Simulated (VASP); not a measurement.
# Ti (Im-3m) in VASP: further runs

The runs below take Ti through single point, relaxation of cell and atoms, with LDA.

Program: VASP 6.6.1. These are calculated values, not measurements. Logs are shortened: lines on timing, memory, paths and dates and some standing lists are left out, and cuts for length are marked.

### 1 The cell of the first run

It takes space group Im-3m (No. 229, cubic). The conventional cell has a = 3.165 Å, b = 3.165 Å, c = 3.165 Å, α = 90.00°, β = 90.00°, γ = 90.00°. Ti (site symmetry m-3m) has 14 Ti at 2.74 to 3.17 Å within 3.6 Å.

This isn't the form of Ti at room conditions, which is hcp.

### 2 Single point, LDA

INCAR reads:

```
PREC     = Accurate       # precision mode
ENCUT    = 500            # plane-wave cutoff, eV
EDIFF    = 1E-6           # SCF threshold, eV
ISMEAR   = 0              # smearing method
SIGMA    = 0.1            # smearing width, eV
LREAL    = False          # projectors in reciprocal space
LASPH    = True           # aspherical terms in the spheres
NELM     = 120            # most SCF steps
ALGO     = Normal         # electronic algorithm
ISIF     = 2              # what is computed and relaxed
LWAVE    = False          # write WAVECAR
LCHARG   = True           # write CHGCAR
LELF     = True           # ELF
LVHAR    = True         
NBANDS   = 12             # bands
GGA_COMPAT= False
```

KPOINTS reads:

```
regular mesh
0
Gamma
  18 18 18
```

POSCAR reads:

```
Ti
1.0
   -1.5825534487      1.5825534487      1.5825534487
    1.5825534487     -1.5825534487      1.5825534487
    1.5825534487      1.5825534487     -1.5825534487
Ti
1
Direct
    0.0000000000      0.0000000000      0.0000000000
```

Potentials or basis: VASP PAW LDA potentials, release 64 (Ti_sv).

Command:

```bash
cat potpaw_LDA.64/Ti_sv/POTCAR > POTCAR
mpirun -np 1 vasp_std > vasp.out
```

OUTCAR:

```text
PREC = Accurate
   ENCUT = 500
   EDIFF = 1E-6
   ISMEAR = 0
   LREAL = False
   LASPH = True
   NELM = 120
   ISIF = 2

 ion  position               nearest neighbor table
   1  0.000  0.000  0.000-

  LATTYP: Found a body centered cubic cell.
 ALAT       =     3.1651068974

  Lattice vectors:

 A1 = (  -1.5825534487,   1.5825534487,   1.5825534487)
 A2 = (   1.5825534487,  -1.5825534487,   1.5825534487)
 A3 = (   1.5825534487,   1.5825534487,  -1.5825534487)

Analysis of symmetry for initial positions (statically):
=====================================================================
 Subroutine PRICEL returns:
 Original cell was already a primitive cell.

 Routine SETGRP: Setting up the symmetry group for a
 body centered cubic supercell.

 Subroutine GETGRP returns: Found 48 space group operations
 (whereof 48 operations were pure point group operations)
 out of a pool of 48 trial point group operations.

The static configuration has the point symmetry O_h .

Analysis of symmetry for dynamics (positions and initial velocities):
=====================================================================
 Subroutine PRICEL returns:
 Original cell was already a primitive cell.

 Routine SETGRP: Setting up the symmetry group for a
 body centered cubic supercell.

 Subroutine GETGRP returns: Found 48 space group operations
 (whereof 48 operations were pure point group operations)
 out of a pool of 48 trial point group operations.

The dynamic configuration has the point symmetry O_h .

 Subroutine INISYM returns: Found 48 space group operations
 (whereof 48 operations are pure point group operations),
 and found     1 'primitive' translations

----------------------------------------------------------------------------------------

                                     Primitive cell

  volume of cell :      15.8539

  direct lattice vectors                    reciprocal lattice vectors
    -1.582553449  1.582553449  1.582553449     0.000000000  0.315945095  0.315945095
     1.582553449 -1.582553449  1.582553449     0.315945095  0.000000000  0.315945095
     1.582553449  1.582553449 -1.582553449     0.315945095  0.315945095  0.000000000

  length of vectors
     2.741062979  2.741062979  2.741062979     0.446813839  0.446813839  0.446813839

  position of ions in fractional coordinates (direct lattice)
     0.000000000  0.000000000  0.000000000

  ion indices of the primitive-cell ions
   primitive index   ion index
                 1           1

----------------------------------------------------------------------------------------

 KPOINTS: regular mesh

Automatic generation of k-mesh.
 Grid dimensions read from file:
 generate k-points for:   18   18   18

 Generating k-lattice:

  Cartesian coordinates                     Fractional coordinates (reciprocal lattice)
     0.000000000  0.017552505  0.017552505     0.055555556  0.000000000  0.000000000
     0.017552505  0.000000000  0.017552505     0.000000000  0.055555556  0.000000000
     0.017552505  0.017552505  0.000000000     0.000000000  0.000000000  0.055555556

  Length of vectors
     0.024822991  0.024822991  0.024822991

  Shift w.r.t. Gamma in fractional coordinates (k-lattice)
     0.000000000  0.000000000  0.000000000

 Subroutine IBZKPT returns following result:
 ===========================================

 Found    195 irreducible k-points:

 Following reciprocal coordinates:
            Coordinates               Weight
  0.000000  0.000000  0.000000      1.000000
  0.055556  0.000000  0.000000     12.000000
  0.111111  0.000000  0.000000     12.000000
  0.166667  0.000000  0.000000     12.000000
  0.222222  0.000000  0.000000     12.000000
  0.277778  0.000000  0.000000     12.000000
[... 16 lines left out ...]
  0.333333  0.111111  0.000000     48.000000
  0.388889  0.111111  0.000000     48.000000
 [... further k-points ...]
   k-points           NKPTS =    195   k-points in BZ     NKDIM =    195   number of bands    NBANDS=     12
   number of dos      NEDOS =    301   number of ions     NIONS =      1
   total plane-waves  NPLWV =   8000
   dimension x,y,z NGX =    20 NGY =   20 NGZ =   20
   dimension x,y,z NGXF=    40 NGYF=   40 NGZF=   40
   ions per type =               1
   NGX,Y,Z   is equivalent  to a cutoff of  12.13, 12.13, 12.13 a.u.
   NGXF,Y,Z  is equivalent  to a cutoff of  24.26, 24.26, 24.26 a.u.
 SYSTEM =  unknown system
   PREC   = accura    normal or accurate (medium, high low for compatibility)
   ISTART =      0    job   : 0-new  1-cont  2-samecut
   ICHARG =      2    charge: 1-file 2-atom 10-const
   ISPIN  =      1    spin polarized calculation?
   LNONCOLLINEAR =      F non collinear calculations
   LSORBIT =      F    spin-orbit coupling
   LASPH  =      T    aspherical Exc in radial PAW
   ENCUT  =  500.0 eV  36.75 Ry    6.06 a.u.   5.00  5.00  5.00*2*pi/ulx,y,z
   NELM   =    120;   NELMIN=  2; NELMDL= -5     # of ELM steps
   EDIFF  = 0.1E-05   stopping-criterion for ELM
   LREAL  =      F    real-space projection
   EDIFFG = 0.1E-04   stopping-criterion for IOM
   NSW    =      0    number of steps for IOM
   IBRION =     -1    ionic relax: 0-MD 1-quasi-New 2-CG
   NFREE  =      0    steps in history (QN), initial steepest desc. (CG)
   ISIF   =      2    stress and relaxation
   ISYM   =      2    0-nonsym 1-usesym 2-fastsym
   POTIM  = 0.5000    time-step for ionic-motion
   TEBEG  =    0.0;   TEEND  =   0.0 temperature during run
   PSTRESS=    0.0 pullay stress
   NELECT =      12.0000    total number of electrons
   NUPDOWN=      -1.0000    fix difference up-down
   EMIN   =  10.00;   EMAX   =-10.00  energy-range for DOS
   EFERMI =   0.00;   METHOD = LEGACY
   ISMEAR =     0;   SIGMA  =   0.10  broadening in eV -4-tet -1-fermi 0-gaus
   EFERMI_NEDOS =   21; number of points for ismear=-14 and -15
   IALGO  =     38    algorithm
   IMIX   =      4    mixing-type and parameters
     AMIX     =   0.40;   BMIX     =  1.00
     AMIX_MAG =   1.60;   BMIX_MAG =  1.00
  volume/ion in A,a.u.               =      15.85       106.99
  Fermi-wavevector in a.u.,A,eV,Ry     =   1.491959  2.819394 30.285771  2.225941
  Thomas-Fermi vector in A             =   2.604548
   LORBIT       =      0    0 simple, 1 ext, 2 COOP (PROOUT), +10 PAW based schemes
   GGA     = CA    functional components
   LHFCALC =     F    Hartree Fock is set to
   AEXX    =    0.0000 exact exchange contribution
   IVDW    =     0    specifies the selected vdW correction
   LEPSILON=     F    determine dielectric tensor
   LRPA    =     F    only Hartree local field effects (RPA)
 non-spin polarized calculation
 Gauss-broadening in eV      SIGMA  =   0.10
  energy-cutoff  :      500.00
  volume of cell :       15.85
 maximum number of plane-waves:       418
   NGX =  9   NGY =  9   NGZ =  9

 number of electron      11.9999998 magnetization

 Free energy of the ion-electron system (eV)
  ---------------------------------------------------
  ext. energy  EPLUGINS =         0.00000000
  ---------------------------------------------------
  free energy    TOTEN  =        -8.46600484 eV

  energy without entropy =       -8.45530000  energy(sigma->0) =       -8.46065242

 E-fermi :   8.8233     XC(G=0): -12.2227

 val. band max:        8.8199831492   @ k =  -0.2778   0.3333   0.1111
 cond. band min:       8.8236559739   @ k =  -0.4444   0.5000   0.1111
 fundamental gap:      0.0036728247
 Fermi energy:         8.8232740544

 k-point     1 :       0.0000    0.0000    0.0000
  band No.  band energies     occupation
      1     -46.8430      2.00000
      2     -22.9397      2.00000
      3     -22.9397      2.00000
      4     -22.9397      2.00000
      5       2.7789      2.00000
      6       9.8514      0.00000
      7       9.8514      0.00000
      8       9.8514      0.00000
      9      11.8366      0.00000
     10      11.8366      0.00000
     11      26.9734      0.00000
     12      26.9734      0.00000

 k-point     2 :       0.0556    0.0000    0.0000
  band No.  band energies     occupation
      1     -46.8371      2.00000
      2     -22.9692      2.00000
      3     -22.9485      2.00000
      4     -22.9399      2.00000
      5       2.8948      2.00000
      6       9.7960      0.00000
      7       9.8373      0.00000
      8       9.9390      0.00000
      9      11.7694      0.00000
     10      11.8396      0.00000
     11      26.8594      0.00000
     12      26.9795      0.00000

 k-point     3 :       0.1111    0.0000    0.0000
  band No.  band energies     occupation
      1     -46.8200      2.00000
      2     -23.0535      2.00000
      3     -22.9739      2.00000
      4     -22.9406      2.00000
      5       3.2329      2.00000
      6       9.6402      0.00000
      7       9.7751      0.00000
      8      10.1968      0.00000
      9      11.6165      0.00000
     10      11.8511      0.00000
     11      26.4588      0.00000
     12      26.9097      0.00000
[... 286 lines left out ...]
 k-point    23 :       0.3333    0.1111    0.0000
  band No.  band energies     occupation
      1     -46.6596      2.00000
      2     -23.7439      2.00000
      3     -23.2219      2.00000
      4     -22.9854      2.00000
      5       6.3155      2.00000
      6       8.4543      2.00000
      7       9.2415      0.00000
      8      11.6797      0.00000
      9      12.2887      0.00000
     10      13.4812      0.00000
     11      20.1060      0.00000
     12      23.1711      0.00000

 k-point    24 :       0.3889    0.1111    0.0000
  band No.  band energies     occupation
      1     -46.6430      2.00000
      2     -23.8090      2.00000
      3     -23.2522      2.00000
      4     -22.9867      2.00000
      5       6.4190      2.00000
      6       8.3558      2.00000
      7       9.6080      0.00000
      8      11.7604      0.00000
      9      12.3901      0.00000
     10      13.9859      0.00000
     11      19.0218      0.00000
     12      22.7868      0.00000

 [... further k-points ...]

------------------------ aborting loop because EDIFF is reached ----------------------------------------

  FORCE on cell =-STRESS in cart. coord.  units (eV):
  Direction    XX          YY          ZZ          XY          YZ          ZX
  --------------------------------------------------------------------------------------
  -------------------------------------------------------------------------------------
  Total       -0.0182569     -0.0182569     -0.0182569     -0.0000000      0.0000000     -0.0000000
  in kB       -1.8450210     -1.8450210     -1.8450210     -0.0000000      0.0000000     -0.0000000
  external PRESSURE =      -1.8450210 kB  Pullay stress =       0.0000000 kB

 VOLUME and BASIS-vectors are now :
 -----------------------------------------------------------------------------
  energy-cutoff  :      500.00
  volume of cell :       15.85
      direct lattice vectors                 reciprocal lattice vectors
    -1.582553449  1.582553449  1.582553449     0.000000000  0.315945095  0.315945095
     1.582553449 -1.582553449  1.582553449     0.315945095  0.000000000  0.315945095
     1.582553449  1.582553449 -1.582553449     0.315945095  0.315945095  0.000000000

 POSITION                                       TOTAL-FORCE (eV/Angst)
 -----------------------------------------------------------------------------------
      0.00000      0.00000      0.00000        -0.000000      0.000000     -0.000000
 -----------------------------------------------------------------------------------
    total drift:                                0.000000     -0.000000      0.000000

  FREE ENERGIE OF THE ION-ELECTRON SYSTEM (eV)
  ---------------------------------------------------
  free  energy   TOTEN  =        -8.4660048406 eV

  energy  without entropy=       -8.4552999985  energy(sigma->0) =       -8.46065242
```

Run time: 36 s. Hardware: 1 thread of Intel Xeon 8481C, shared host; peak memory 0.14 GiB.

What came out:

- Free energy: -8.4660 eV
- Pressure: -0.2 GPa
- Band gap on the k mesh: zero (bands 6 and 7 overlap by 1.64 eV)

Levels at points of the mesh, in eV from the Fermi level:
```csv
k point,band 2,band 3,band 4,band 5,band 6,band 7,band 8,band 9,band 10,band 11
"(0.00, 0.00, 0.00)",-31.76,-31.76,-31.76,-6.04,1.03,1.03,1.03,3.01,3.01,18.15
"(0.50, 0.00, 0.00)",-32.69,-32.05,-31.77,-2.68,-0.53,1.56,3.02,3.41,4.78,9.85
"(0.50, 0.50, 0.50)",-32.39,-32.39,-32.39,-2.43,-2.43,4.38,4.38,4.38,9.18,9.18
```

### 3 Relaxation of cell and atoms, LDA

This run uses another cell than the first one, of 15.94 Å³/atom.

INCAR reads:

```
PREC = Accurate
ENCUT = 500
EDIFF = 1E-7
ISMEAR = 0
SIGMA = 0.1
LREAL = False
LASPH = True
NELM = 120
ALGO = Normal
ISIF = 3
LWAVE = False
LCHARG = False
GGA = CA
IBRION = 2
NSW = 100
EDIFFG = -0.002
GGA_COMPAT = False
NELMIN = 4
```

KPOINTS reads:

```
Automatic mesh
0
Gamma
  18 18 18
```

POSCAR reads:

```
Ti
1.0
   -1.5855511015      1.5855511015      1.5855511015
    1.5855511015     -1.5855511015      1.5855511015
    1.5855511015      1.5855511015     -1.5855511015
Ti
1
Direct
    0.0000000000      0.0000000000      0.0000000000
```

Potentials or basis: VASP PAW LDA potentials, release 64 (Ti_sv).

Command:

```bash
cat potpaw_LDA.64/Ti_sv/POTCAR > POTCAR
mpirun -np 1 vasp_std > vasp.out
```

OUTCAR:

```text
PREC = Accurate
   ENCUT = 500
   EDIFF = 1E-7
   ISMEAR = 0
   LREAL = False
   LASPH = True
   NELM = 120
   ISIF = 3
   GGA = CA
   IBRION = 2
   NSW = 100
   EDIFFG = -0.002
   NELMIN = 4

 ion  position               nearest neighbor table
   1  0.000  0.000  0.000-

  LATTYP: Found a body centered cubic cell.
 ALAT       =     3.1711022030

  Lattice vectors:

 A1 = (  -1.5855511015,   1.5855511015,   1.5855511015)
 A2 = (   1.5855511015,  -1.5855511015,   1.5855511015)
 A3 = (   1.5855511015,   1.5855511015,  -1.5855511015)

Analysis of symmetry for initial positions (statically):
=====================================================================
 Subroutine PRICEL returns:
 Original cell was already a primitive cell.

[... 256 lines left out ...]
  band No.  band energies     occupation
      1     -46.8219      2.00000
      2     -22.9158      2.00000
      3     -22.9158      2.00000
      4     -22.9158      2.00000
      5       2.7945      2.00000
      6       9.8712      0.00000
      7       9.8712      0.00000
      8       9.8712      0.00000
      9      11.8604      0.00000
     10      11.8604      0.00000
[... 287 lines left out ...]
 k-point    24 :       0.3889    0.1111    0.0000
  band No.  band energies     occupation
      1     -46.6205      2.00000
      2     -23.7896      2.00000
      3     -23.2299      2.00000
      4     -22.9631      2.00000
      5       6.4339      2.00000
      6       8.3724      2.00000
      7       9.6305      0.00000
      8      11.7843      0.00000
      9      12.4156      0.00000
     10      14.0149      0.00000

 [... further k-points ...]

------------------------ aborting loop because EDIFF is reached ----------------------------------------

  FORCE on cell =-STRESS in cart. coord.  units (eV):
  Direction    XX          YY          ZZ          XY          YZ          ZX
  --------------------------------------------------------------------------------------
  -------------------------------------------------------------------------------------
  Total        0.0009280      0.0009280      0.0009280      0.0000000     -0.0000000      0.0000000
  in kB        0.0939336      0.0939336      0.0939336      0.0000000     -0.0000000      0.0000000
  external PRESSURE =       0.0939336 kB  Pullay stress =       0.0000000 kB
[... 16 lines left out ...]
  FREE ENERGIE OF THE ION-ELECTRON SYSTEM (eV)
  ---------------------------------------------------
  free  energy   TOTEN  =        -8.4660847318 eV

  energy  without entropy=       -8.4554054854  energy(sigma->0) =       -8.46074511

 reached required accuracy - stopping structural energy minimisation
```

CONTCAR:

```text
Ti
   1.00000000000000
    -1.5816829364600178    1.5816829364600178    1.5816829364600178
     1.5816829364600178   -1.5816829364600178    1.5816829364600178
     1.5816829364600178    1.5816829364600178   -1.5816829364600178
  Ti
     1
Direct
     0.0000000000000000    0.0000000000000000    0.0000000000000000

  0.00000000E+00  0.00000000E+00  0.00000000E+00
```

It took 49 s on 1 thread of Intel Xeon 8481C, shared host; peak memory 0.15 GiB.

What came out:

* Free energy: -8.4661 eV
* Relaxed volume: 15.83 Å³/atom
* Relaxed cell: a = 2.740 Å, b = 2.740 Å, c = 2.740 Å, α = 109.47°, β = 109.47°, γ = 109.47°
* Space group after relaxing (to 0.1 Å): Im-3m (No. 229)
* Energy gained by relaxing: 0.3 meV/atom
* Ionic steps: 3
* Pressure after relaxing: 0.0 GPa
* Band gap on the k mesh: zero (bands 6 and 7 overlap by 1.64 eV)

The path:
| step | energy change (eV) | largest force (eV/Å) | pressure (GPa) | volume (Å³) |
| --- | --- | --- | --- | --- |
| 1 | 0.0000 | 0.0000 | -0.84 | 15.94 |
| 2 | -0.0002 | 0.0000 | 0.57 | 15.75 |
| 3 | -0.0003 | 0.0000 | 0.01 | 15.83 |

Final structure:
```xyz
1
Lattice="-1.5817 1.5817 1.5817 1.5817 -1.5817 1.5817 1.5817 1.5817 -1.5817" Properties=species:S:1:pos:R:3 pbc="T T T"
Ti    0.0000    0.0000    0.0000
```

LDA usually gives volumes a few per cent too small. Zero-point motion and thermal expansion aren't in these numbers.
